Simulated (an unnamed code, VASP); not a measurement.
**Ir: VASP beside the unnamed code**

```xyz
1
Lattice="0.0000 1.9054 1.9054 1.9054 0.0000 1.9054 1.9054 1.9054 0.0000" Properties=species:S:1:pos:R:3 pbc="T T T"
Ir    0.0000    0.0000    0.0000
```

Alike in both runs: functional LDA; k mesh 18 × 18 × 18; occupations gaussian, width 0.1 eV; no spin polarisation.

The unnamed code relaxed the structure, and its values are those at the end. VASP's run is a single point on that final structure, the one shown.

|  | VASP | unnamed code |
| --- | --- | --- |
| version | VASP 6.6.1 | unnamed code |
| potentials or method | VASP PAW LDA potentials, release 64 (Ir_sv_GW), cutoff 500 eV | scalar-relativistic, plane waves, PAW |
| valence electrons in the cell | 17 | 17 |

```tsv
	VASP	unnamed code	unnamed code less VASP
gap on the k mesh at the Fermi level (eV)	none	none	-
pressure (GPa)	-1.7	0.0	+1.74
```

LDA's correlation is that of Perdew and Zunger in VASP and of Perdew and Wang (1992) in the unnamed code. A gap of «none» marks a metal or a gap that the smearing closes.

Neither program's run includes spin-orbit coupling.

Cost of the runs:

- unnamed code: 11 s of wall time on 1 thread of an Intel Xeon Platinum 8223CL (Skylake/Cascade Lake), started by `dft run input.yaml --threads 1 --pin off --max-ram 2048MiB --backend cpu --events-out ev --progress --plain --runs-dir out`.

Each time is that of a single run on a shared host, so it is rough. The unnamed code's time covers its whole relaxation, of 5 steps. The unnamed code was a development build. These times show the scale of the cost.
